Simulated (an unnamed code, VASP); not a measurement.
# One calculation of CdSe, two programs

The input INCAR:

```
SYSTEM = CdSe
  ALGO = Normal
  EDIFF = 1E-6
  EDIFFG = -0.005
  ENCUT = 600
  GGA = PS
  IBRION = 2
  ISIF = 3
  ISMEAR = -1
  LASPH = .True.
  LCHARG = .False.
  LREAL = .False.
  LWAVE = .False.
  NELM = 100
  NSW = 60
  PREC = Accurate
  SIGMA = 0.05
```

File KPOINTS:

```
k-points
0
Gamma
  12 12 12
  0 0 0
```

File POSCAR:

```
CdSe
1.0
    0.0000000000      2.6892810254      2.6892810254
    2.6892810254      0.0000000000      2.6892810254
    2.6892810254      2.6892810254      0.0000000000
Cd Se
1 1
Direct
    0.0000000000      0.0000000000      0.0000000000
    0.5000000000      0.5000000000      0.5000000000
```

Input for the unnamed code:

```yaml
crystal:
  lattice:
    - [0.0, 2.6892810254, 2.6892810254]
    - [2.6892810254, 0.0, 2.6892810254]
    - [2.6892810254, 2.6892810254, 0.0]
  atoms:
    - { symbol: Cd, position: [0.0, 0.0, 0.0] }
    - { symbol: Se, position: [0.5, 0.5, 0.5] }
kpoints:
  mp_grid: { grid: [12, 12, 12] }
scf:
  occupations: { method: fermi_dirac, width: 0.05 }
hamiltonian:
  xc: pbesol
  pseudopotentials: { kind: paw }
output:
  forces: true
  stress: true
  write_density: true
  write_potential: true
  elf: true
  volumetric_format: npy
relax:
  f_tol: 0.005
  max_steps: 40
  cell: {}
```

Alike in both runs: task relaxation of cell and atoms; functional PBEsol; k mesh 12 × 12 × 12; occupations fermi-dirac, width 0.05 eV; no spin polarisation.

|  | VASP | unnamed code |
| --- | --- | --- |
| version | VASP 6.6.1 | unnamed code |
| potentials or method | VASP PAW PBE potentials, release 64 (Cd, Se) | PAW with the unnamed code's default frozen-core files, scalar-relativistic |
| plane-wave cutoff (eV) | 600 | 420 |
| valence electrons in the cell | 18 | 36 |

|  | VASP | unnamed code | unnamed code less VASP |
| --- | --- | --- | --- |
| relaxed volume (Å³/atom) | 22.41 | 22.28 | -0.134 |
| relaxed cell length with the largest relative difference (Å) | 3.987 | 3.979 | -0.0080 |

VASP's potentials were made for PBE, not for PBEsol. VASP's potentials hold 18 valence electrons a cell and the unnamed code's 36, so a difference there can come from the potentials and not from the codes.

Noted on VASP's run: the volume moved by over 15 %.

Run times:

- unnamed code: 8 s of wall time on 1 thread of an Intel Xeon 6975P-C (Granite Rapids), started by `dft run input.yaml --threads 1 --pin off --max-ram 2048MiB --backend cpu --events-out ev --progress --plain --runs-dir out`.

Each run was timed once on a shared host, so it is rough. The unnamed code's time covers its whole relaxation, of 5 steps. The unnamed code was a development build.
